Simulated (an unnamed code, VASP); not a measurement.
One calculation of Sb, two programs

Contents of INCAR:

```
SYSTEM = Sb
  PREC = Accurate
  ENCUT = 520
  EDIFF = 1E-8
  ISMEAR = -1
  SIGMA = 0.03
  LREAL = .FALSE.
  LASPH = .TRUE.
  NELM = 80
  ALGO = Normal
  ISIF = 2
  LWAVE = .FALSE.
  LCHARG = .FALSE.
  LEFG = .TRUE.
  NBANDS = 12
```

The input KPOINTS:

```
regular mesh
0
G
  12 12 12
  0 0 0
```

The input POSCAR:

```
Sb
1.0
    2.1290943287      1.2292331838      3.7440000000
   -2.1290943287      1.2292331838      3.7440000000
    0.0000000000     -2.4584663675      3.7440000000
Sb
2
Direct
    0.2336400000      0.2336400000      0.2336400000
    0.7663600000      0.7663600000      0.7663600000
```

Input for the unnamed code:

```yaml
crystal:
  lattice:
    - [2.1290943287, 1.2292331838, 3.744]
    - [-2.1290943287, 1.2292331838, 3.744]
    - [0.0, -2.4584663675, 3.744]
  atoms:
    - { symbol: Sb, position: [0.23364, 0.23364, 0.23364] }
    - { symbol: Sb, position: [0.76636, 0.76636, 0.76636] }
kpoints:
  mp_grid: { grid: [12, 12, 12] }
scf:
  occupations: { method: fermi_dirac, width: 0.03 }
hamiltonian:
  xc: lda
  pseudopotentials: { kind: paw }
output:
  forces: true
  stress: true
  eigenvalues: true
  efg: { contact_densities: true }
```

Change from the starting cell: equal xx and yy strain of -1 %, PAW files.

Alike in both runs: task electric field gradients; functional LDA; k mesh 12 × 12 × 12; occupations fermi-dirac, width 0.03 eV; no spin polarisation.

|  | VASP | unnamed code |
| --- | --- | --- |
| version | VASP 6.6.1 | unnamed code |
| potentials or method | VASP PAW LDA potentials, release 64 (Sb) | PAW with the unnamed code's default frozen-core files, scalar-relativistic |
| plane-wave cutoff (eV) | 520 | 420 |
| valence electrons in the cell | 10 | 30 |

```tsv
	VASP	unnamed code	unnamed code less VASP
pressure (GPa)	0.8	0.4	-0.32
traceless stress, the component that is largest in VASP (GPa)	-0.80	-0.72	+0.078
rms of the force components (eV/Å)	0.134	0.090	-0.0446
size of Vzz on the site where it differs most (V/Å²)	39.8	43.5	+3.76
```

LDA's correlation is that of Perdew and Zunger in VASP and of Perdew and Wang (1992) in the unnamed code. Atom by atom the forces differ by 0.045 eV/Å (rms over components). VASP's potentials hold 10 valence electrons a cell and the unnamed code's 30, so a difference there can come from the potentials and not from the codes.

Spin-orbit coupling is off throughout.

Run times:

- unnamed code: 12 s of wall time on 1 thread of an Arm Neoverse V1, started by `dft run input.yaml --threads 1 --pin off --max-ram 3072MiB --backend cpu --events-out ev --progress --plain --runs-dir out`.

Each time is that of a single run on a shared host, so it is rough. A run may also have computed things that aren't shown. The unnamed code was a development build. These times show the scale of the cost.
